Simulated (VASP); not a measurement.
# Al3H (Pm-3m) in VASP: a series of runs, part 2 of 2

VASP 6.6.1.

## 3. Single point, PBE

Contents of INCAR:

```
PREC     = Accurate       # precision mode
ENCUT    = 520            # plane-wave cutoff, eV
EDIFF    = 1E-6           # SCF threshold, eV
ISMEAR   = 0              # smearing method
SIGMA    = 0.1            # smearing width, eV
LREAL    = F              # projectors in reciprocal space
LASPH    = T              # aspherical terms in the spheres
NELM     = 80             # most SCF steps
ALGO     = Normal         # electronic algorithm
ISIF     = 2              # what is computed and relaxed
LWAVE    = F              # write WAVECAR
LCHARG   = F              # write CHGCAR
GGA      = PE             # functional
NBANDS   = 13             # bands
```

Contents of KPOINTS:

```
Automatic mesh
0
Gamma
  4 4 4
```

Contents of POSCAR:

```
Al3H
1.0
    3.8763050600      0.0000000000      0.0000000000
    0.0000000000      3.8763050600      0.0000000000
    0.0000000000      0.0000000000      3.8763050600
Al H
3 1
Direct
    0.0000000000      0.5000000000      0.5000000000
    0.5000000000      0.0000000000      0.5000000000
    0.5000000000      0.5000000000      0.0000000000
    0.0000000000      0.0000000000      0.0000000000
```

Potentials or basis: VASP PAW PBE potentials, release 64 (Al, H).

The run is started by

```
$ cat potpaw_PBE.64/Al/POTCAR potpaw_PBE.64/H/POTCAR > POTCAR
$ mpirun -np 1 vasp_std > vasp.out
```

OUTCAR:

```text
PREC = Accurate
   ENCUT = 520
   EDIFF = 1E-6
   ISMEAR = 0
   LREAL = F
   LASPH = T
   NELM = 80
   ISIF = 2
   GGA = PE

 ion  position               nearest neighbor table
   1  0.000  0.500  0.500-   2 2.74   3 2.74   3 2.74   2 2.74   2 2.74   3 2.74   3 2.74   2 2.74

   2  0.500  0.000  0.500-   1 2.74   3 2.74   3 2.74   1 2.74   3 2.74   3 2.74   1 2.74   1 2.74

   3  0.500  0.500  0.000-   1 2.74   2 2.74   1 2.74   2 2.74   2 2.74   2 2.74   1 2.74   1 2.74

   4  0.000  0.000  0.000-

  LATTYP: Found a simple cubic cell.
 ALAT       =     3.8763050600

  Lattice vectors:

 A1 = (   3.8763050600,   0.0000000000,   0.0000000000)
 A2 = (   0.0000000000,   3.8763050600,   0.0000000000)
 A3 = (   0.0000000000,   0.0000000000,   3.8763050600)

Analysis of symmetry for initial positions (statically):
=====================================================================
 Subroutine PRICEL returns:
 Original cell was already a primitive cell.

 Routine SETGRP: Setting up the symmetry group for a
 simple cubic supercell.

 Subroutine GETGRP returns: Found 48 space group operations
 (whereof 48 operations were pure point group operations)
 out of a pool of 48 trial point group operations.

The static configuration has the point symmetry O_h .

Analysis of symmetry for dynamics (positions and initial velocities):
=====================================================================
 Subroutine PRICEL returns:
 Original cell was already a primitive cell.

 Routine SETGRP: Setting up the symmetry group for a
 simple cubic supercell.

 Subroutine GETGRP returns: Found 48 space group operations
 (whereof 48 operations were pure point group operations)
 out of a pool of 48 trial point group operations.

The dynamic configuration has the point symmetry O_h .

 Subroutine INISYM returns: Found 48 space group operations
 (whereof 48 operations are pure point group operations),
 and found     1 'primitive' translations

----------------------------------------------------------------------------------------

                                     Primitive cell

  volume of cell :      58.2444

  direct lattice vectors                    reciprocal lattice vectors
     3.876305060  0.000000000  0.000000000     0.257977632  0.000000000  0.000000000
     0.000000000  3.876305060  0.000000000     0.000000000  0.257977632  0.000000000
     0.000000000  0.000000000  3.876305060     0.000000000  0.000000000  0.257977632

  length of vectors
     3.876305060  3.876305060  3.876305060     0.257977632  0.257977632  0.257977632

  position of ions in fractional coordinates (direct lattice)
     0.000000000  0.500000000  0.500000000
     0.500000000  0.000000000  0.500000000
     0.500000000  0.500000000  0.000000000
     0.000000000  0.000000000  0.000000000

  ion indices of the primitive-cell ions
   primitive index   ion index
                 1           1
                 2           2
                 3           3
                 4           4

----------------------------------------------------------------------------------------

 KPOINTS: Automatic mesh

Automatic generation of k-mesh.
[... 34 lines left out ...]
   number of dos      NEDOS =    301   number of ions     NIONS =      4
   total plane-waves  NPLWV =  27000
   dimension x,y,z NGX =    30 NGY =   30 NGZ =   30
   dimension x,y,z NGXF=    60 NGYF=   60 NGZF=   60
   ions per type =               3   1
   NGX,Y,Z   is equivalent  to a cutoff of  12.87, 12.87, 12.87 a.u.
   NGXF,Y,Z  is equivalent  to a cutoff of  25.73, 25.73, 25.73 a.u.
 SYSTEM =  unknown system
   PREC   = accura    normal or accurate (medium, high low for compatibility)
   ISTART =      0    job   : 0-new  1-cont  2-samecut
   ICHARG =      2    charge: 1-file 2-atom 10-const
   ISPIN  =      1    spin polarized calculation?
   LNONCOLLINEAR =      F non collinear calculations
   LSORBIT =      F    spin-orbit coupling
   LASPH  =      T    aspherical Exc in radial PAW
   ENCUT  =  520.0 eV  38.22 Ry    6.18 a.u.   7.21  7.21  7.21*2*pi/ulx,y,z
   NELM   =     80;   NELMIN=  2; NELMDL= -5     # of ELM steps
   EDIFF  = 0.1E-05   stopping-criterion for ELM
   LREAL  =      F    real-space projection
   EDIFFG = 0.1E-04   stopping-criterion for IOM
   NSW    =      0    number of steps for IOM
   IBRION =     -1    ionic relax: 0-MD 1-quasi-New 2-CG
   NFREE  =      0    steps in history (QN), initial steepest desc. (CG)
   ISIF   =      2    stress and relaxation
   ISYM   =      2    0-nonsym 1-usesym 2-fastsym
   POTIM  = 0.5000    time-step for ionic-motion
   TEBEG  =    0.0;   TEEND  =   0.0 temperature during run
   PSTRESS=    0.0 pullay stress
   NELECT =      10.0000    total number of electrons
   NUPDOWN=      -1.0000    fix difference up-down
   EMIN   =  10.00;   EMAX   =-10.00  energy-range for DOS
   EFERMI =   0.00;   METHOD = LEGACY
   ISMEAR =     0;   SIGMA  =   0.10  broadening in eV -4-tet -1-fermi 0-gaus
   EFERMI_NEDOS =   21; number of points for ismear=-14 and -15
   IALGO  =     38    algorithm
   IMIX   =      4    mixing-type and parameters
     AMIX     =   0.40;   BMIX     =  1.00
     AMIX_MAG =   1.60;   BMIX_MAG =  1.00
  volume/ion in A,a.u.               =      14.56        98.26
  Fermi-wavevector in a.u.,A,eV,Ry     =   0.909893  1.719448 11.264329  0.827905
  Thomas-Fermi vector in A             =   2.033991
   LORBIT       =      0    0 simple, 1 ext, 2 COOP (PROOUT), +10 PAW based schemes
   GGA     = PE    functional components
   LHFCALC =     F    Hartree Fock is set to
   AEXX    =    0.0000 exact exchange contribution
   IVDW    =     0    specifies the selected vdW correction
   LEPSILON=     F    determine dielectric tensor
   LRPA    =     F    only Hartree local field effects (RPA)
 non-spin polarized calculation
 Gauss-broadening in eV      SIGMA  =   0.10
  energy-cutoff  :      520.00
  volume of cell :       58.24
 maximum number of plane-waves:      1596
 NGX is ok and might be reduce to    30

 number of electron      10.0000000 magnetization

 Free energy of the ion-electron system (eV)
  ---------------------------------------------------
  ext. energy  EPLUGINS =         0.00000000
  ---------------------------------------------------
  free energy    TOTEN  =       -12.47741047 eV

  energy without entropy =      -12.45901855  energy(sigma->0) =      -12.46821451

 E-fermi :   6.2712     XC(G=0):  -9.8260

 val. band max:        6.2066148193   @ k =   0.5000   0.5000   0.2500
 cond. band min:       6.3148011458   @ k =   0.2500   0.2500   0.2500
 fundamental gap:      0.1081863265
 Fermi energy:         6.2711680604

 k-point     1 :       0.0000    0.0000    0.0000
  band No.  band energies     occupation
      1      -4.1866      2.00000
      2       4.5639      2.00000
      3       4.9197      2.00000
      4       4.9197      2.00000
      5       4.9197      2.00000
      6       6.3749      0.14231
      7       6.3749      0.14231
      8      12.5146      0.00000
      9      13.6460      0.00000
     10      13.6460      0.00000
     11      13.6462      0.00000
     12      13.7431      0.00000
     13      13.7431      0.00000
[... 130 lines left out ...]
  band No.  band energies     occupation
      1       1.6111      2.00000
      2       2.8363      2.00000
      3       2.8363      2.00000
      4       2.8363      2.00000
      5       2.9598      2.00000
      6       3.7389      2.00000
      7       3.7389      2.00000
      8       3.7389      2.00000
      9      16.9136      0.00000
     10      19.2675      0.00000
     11      19.2675      0.00000
     12      19.3445      0.00000
     13      19.4603      0.00000

------------------------ aborting loop because EDIFF is reached ----------------------------------------

  FORCE on cell =-STRESS in cart. coord.  units (eV):
  Direction    XX          YY          ZZ          XY          YZ          ZX
  --------------------------------------------------------------------------------------
  -------------------------------------------------------------------------------------
  Total        0.5330483      0.5330483      0.5330483     -0.0000000      0.0000000     -0.0000000
  in kB       14.6630168     14.6630168     14.6630168     -0.0000000      0.0000000     -0.0000000
  external PRESSURE =      14.6630168 kB  Pullay stress =       0.0000000 kB

 VOLUME and BASIS-vectors are now :
 -----------------------------------------------------------------------------
  energy-cutoff  :      520.00
  volume of cell :       58.24
      direct lattice vectors                 reciprocal lattice vectors
     3.876305060  0.000000000  0.000000000     0.257977632  0.000000000  0.000000000
     0.000000000  3.876305060  0.000000000     0.000000000  0.257977632  0.000000000
     0.000000000  0.000000000  3.876305060     0.000000000  0.000000000  0.257977632

 POSITION                                       TOTAL-FORCE (eV/Angst)
 -----------------------------------------------------------------------------------
      0.00000      1.93815      1.93815         0.000000      0.000000      0.000000
      1.93815      0.00000      1.93815         0.000000      0.000000      0.000000
      1.93815      1.93815      0.00000         0.000000      0.000000      0.000000
      0.00000      0.00000      0.00000         0.000000      0.000000      0.000000
 -----------------------------------------------------------------------------------
    total drift:                               -0.000000      0.000000     -0.000000

  FREE ENERGIE OF THE ION-ELECTRON SYSTEM (eV)
  ---------------------------------------------------
  free  energy   TOTEN  =       -12.4774104677 eV

  energy  without entropy=      -12.4590185546  energy(sigma->0) =      -12.46821451
```

Wall time 10 s (1 thread of Oxide Virtual Turin-like, shared host); peak memory 0.12 GiB.

Results:

* Free energy: -12.4774 eV
* Pressure: 1.5 GPa
* Band gap on the k mesh: zero (bands 5 and 6 overlap by 4.36 eV)

Caveat: the k points lie up to 0.41 Å⁻¹ apart, too coarse for converged energies and pressures of a metal.

## 4. Single point, PBE

This run uses another cell than the first one, of 14.83 Å³/atom.

Contents of INCAR:

```
SYSTEM = Al3H
ALGO = Normal ; EDIFF = 1E-6
ENCUT = 520 ; GGA = PE
ISIF = 2 ; ISMEAR = 0
LASPH = .True. ; LCHARG = .False.
LREAL = .False. ; LWAVE = .False.
NBANDS = 13 ; NELM = 80
PREC = Accurate ; SIGMA = 0.1
```

Contents of KPOINTS:

```
k-points
0
Gamma
  12 12 12
  0 0 0
```

Contents of POSCAR:

```
Al3H
1.0
    3.9002688527      0.0000000000      0.0000000000
    0.0000000000      3.9002688527      0.0000000000
    0.0000000000      0.0000000000      3.9002688527
Al H
3 1
Direct
    0.0000000000      0.5000000000      0.5000000000
    0.5000000000      0.0000000000      0.5000000000
    0.5000000000      0.5000000000      0.0000000000
    0.0000000000      0.0000000000      0.0000000000
```

The run is started by

```
$ cat potpaw_PBE.64/Al/POTCAR potpaw_PBE.64/H/POTCAR > POTCAR
$ mpirun -np 1 vasp_std > vasp.out
```

It took 51 s on 1 thread of Oxide Virtual Turin-like, shared host; peak memory 0.16 GiB.

The run converged. Its results:

```
Free energy            : -12.6942 eV
Pressure               : 0.0 GPa
Band gap on the k mesh : zero (bands 5 and 6 overlap by 4.34 eV)
```

Levels at points of the mesh, in eV from the Fermi level:
```tsv
k point	band 3	band 4	band 5	band 6	band 7	band 8
(0.00, 0.00, 0.00)	-1.36	-1.36	-1.36	0.03	0.03	6.10
(0.50, 0.00, 0.00)	0.15	0.15	0.21	1.76	1.76	1.89
(0.50, 0.50, 0.00)	-5.37	-5.24	1.80	2.14	2.98	2.98
(0.50, 0.50, 0.50)	-3.46	-3.46	-3.40	-2.53	-2.53	-2.53
```

## 5. Relaxation of cell and atoms, PBE

Contents of INCAR:

```
  PREC = Accurate
  ENCUT = 600
  EDIFF = 1E-7
  ISMEAR = 0
  SIGMA = 0.1
  LREAL = F
  LASPH = T
  NELM = 60
  ALGO = Fast
  ISIF = 3
  LWAVE = F
  LCHARG = F
  GGA = PE
  IBRION = 2
  NSW = 100
  EDIFFG = -0.01
```

Contents of KPOINTS:

```
regular mesh
0
Gamma
  12 12 12
```

Contents of POSCAR:

```
Al3H
1.0
    3.8763050600      0.0000000000      0.0000000000
    0.0000000000      3.8763050600      0.0000000000
    0.0000000000      0.0000000000      3.8763050600
Al H
3 1
Direct
    0.0000000000      0.5000000000      0.5000000000
    0.5000000000      0.0000000000      0.5000000000
    0.5000000000      0.5000000000      0.0000000000
    0.0000000000      0.0000000000      0.0000000000
```

The run is started by

```
$ cat potpaw_PBE.64/Al/POTCAR potpaw_PBE.64/H/POTCAR > POTCAR
$ mpirun -np 1 vasp_std > vasp.out
```

Wall time 81 s (1 thread of Oxide Virtual Turin-like, shared host); peak memory 0.18 GiB.

The run converged. Its results:

```yaml
Free_energy: -12.6944 eV
Relaxed_volume: 14.81 Å³/atom
Relaxed_cell: a = 3.898 Å, b = 3.898 Å, c = 3.898 Å, α = 90.00°, β = 90.00°, γ = 90.00°
Space_group_after_relaxing_to_0.1_Å: Pm-3m (No. 221)
Energy_gained_by_relaxing: 1.1 meV/atom
Ionic_steps: 2
Pressure_after_relaxing: 0.1 GPa
Band_gap_on_the_k_mesh: zero (bands 5 and 6 overlap by 4.34 eV)
```

The path:
```csv
step,energy change (eV),largest force (eV/Å),pressure (GPa),volume (Å³)
1,0.0000,0.0000,1.30,58.24
2,-0.0043,0.0000,0.08,59.25
```

Final structure:
```cif
data_structure
_symmetry_space_group_name_H-M 'P 1'
_symmetry_Int_Tables_number 1
_cell_length_a 3.8984
_cell_length_b 3.8984
_cell_length_c 3.8984
_cell_angle_alpha 90.000
_cell_angle_beta 90.000
_cell_angle_gamma 90.000
_cell_volume 59.25
loop_
_atom_site_label
_atom_site_type_symbol
_atom_site_fract_x
_atom_site_fract_y
_atom_site_fract_z
_atom_site_occupancy
Al1 Al 0.00000 0.50000 0.50000 1
Al2 Al 0.50000 0.00000 0.50000 1
Al3 Al 0.50000 0.50000 0.00000 1
H1 H 0.00000 0.00000 0.00000 1
```

Levels at points of the mesh, in eV from the Fermi level:
```
           k point  band 3  band 4  band 5  band 6  band 7  band 8
(0.00, 0.00, 0.00)   -1.36   -1.36   -1.36    0.03    0.03    6.10
(0.50, 0.00, 0.00)    0.15    0.15    0.21    1.76    1.76    1.89
(0.50, 0.50, 0.00)   -5.37   -5.25    1.80    2.15    2.98    2.98
(0.50, 0.50, 0.50)   -3.46   -3.46   -3.41   -2.54   -2.54   -2.54
```

## 6. The runs side by side

| task | cell | k mesh | cutoff (eV) | gap on the mesh (eV) | pressure (GPa) |
| --- | --- | --- | --- | --- | --- |
| relaxation of cell and atoms | relaxed from a = 3.876 Å, 4 atoms | 12 × 12 × 12 | 600 | none | 0.1 |
| single point | a = 3.876 Å, 4 atoms | 4 × 4 × 4 | 520 | none | 1.5 |
| single point | a = 3.900 Å, 4 atoms | 12 × 12 × 12 | 520 | none | 0.0 |

Alike in all rows: level PBE; potentials or basis VASP PAW PBE potentials, release 64 (Al, H); no spin polarisation; smearing gaussian 0.1 eV.

Caveats: some runs use coarse meshes.

Absolute energies hang on the potentials; compare differences alone.

The gap in the log of VASP goes by the Fermi energy; the results here count the filled bands.